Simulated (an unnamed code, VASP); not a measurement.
## Two plane-wave programs on Mg2O5

INCAR

```
ALGO = Normal
EDIFF = 1E-7
EDIFFG = -0.08
ENCUT = 600
GGA = PE
IBRION = 2
ISIF = 3
ISMEAR = 0
LASPH = T
LCHARG = F
LREAL = F
LWAVE = F
NELM = 60
NSW = 36
PREC = Accurate
SIGMA = 0.2
```

File KPOINTS:

```
k-points
0
Gamma
  6 6 2
```

The input POSCAR:

```
Mg2O5
1.0
    3.1000000000      0.0000000000      0.0000000000
   -1.5500000000      2.6846787500      0.0000000000
    0.0000000000      0.0000000000      9.1000000000
Mg O
2 5
Direct
    0.6666666700      0.3333333300      0.8850000000
    0.3333333300      0.6666666700      0.1150000000
    0.3333333300      0.6666666700      0.7750000000
    0.3333333300      0.6666666700      0.6290000000
    0.6666666700      0.3333333300      0.2250000000
    0.6666666700      0.3333333300      0.3710000000
    0.0000000000      0.0000000000      0.0000000000
```

Input for the unnamed code:

```yaml
crystal:
  lattice:
    - [3.1, 0.0, 0.0]
    - [-1.55, 2.68467875, 0.0]
    - [0.0, 0.0, 9.1]
  atoms:
    - { symbol: Mg, position: [0.66666667, 0.33333333, 0.885] }
    - { symbol: Mg, position: [0.33333333, 0.66666667, 0.115] }
    - { symbol: O, position: [0.33333333, 0.66666667, 0.775] }
    - { symbol: O, position: [0.33333333, 0.66666667, 0.629] }
    - { symbol: O, position: [0.66666667, 0.33333333, 0.225] }
    - { symbol: O, position: [0.66666667, 0.33333333, 0.371] }
    - { symbol: O, position: [0.0, 0.0, 0.0] }
basis:
  ecutwfc: 420
kpoints:
  mp_grid: { grid: [6, 6, 2] }
hamiltonian:
  xc: pbe
scf:
  occupations: { method: gaussian, width: 0.2 }
  lower_state_search: "off"
output:
  forces: true
  stress: true
  eigenvalues: true
relax:
  adjacent_minimum: "off"
  f_tol: 0.08
  max_steps: 16
  cell: { stress_tol: 0.8 }
```

Alike in both runs: task relaxation of cell and atoms; functional PBE; k mesh 6 × 6 × 2; occupations gaussian, width 0.2 eV; no spin polarisation.

```csv
,VASP,unnamed code
version,VASP 6.6.1,unnamed code
potentials or method,"VASP PAW PBE potentials, release 64 (Mg, O)","scalar-relativistic, plane waves, PAW"
plane-wave cutoff (eV),600,420
valence electrons in the cell,34,50
```

|  | VASP | unnamed code | unnamed code less VASP |
| --- | --- | --- | --- |
| gap on the k mesh at the Fermi level, each at its own relaxed structure (eV) | none | none | - |
| relaxed volume (Å³/atom) | 11.45 | 10.62 | -0.834 |
| relaxed length of the cell vector where the two differ most in proportion (Å) | 9.745 | 8.759 | -0.9863 |

A gap of «none» marks a metal or a gap that the smearing closes. One of these differences is far larger than is usual between the two programs; its cause wasn't traced. VASP's potentials hold 34 valence electrons a cell and the unnamed code's 50, so a difference there can come from the potentials and not from the codes.

The k mesh is coarse, so the values compare programs but aren't converged.

Run times:

- unnamed code: 23 s of wall time on 1 thread of an Arm Neoverse V2, started by `dft run input.yaml --threads 1 --pin off --max-ram 2560MiB --backend cpu --events-out ev --progress --plain --runs-dir out`.

Each run was timed once on a shared host, so it is rough. The unnamed code's time covers its whole relaxation, of 10 steps. The unnamed code was a development build. These times show the scale of the cost.
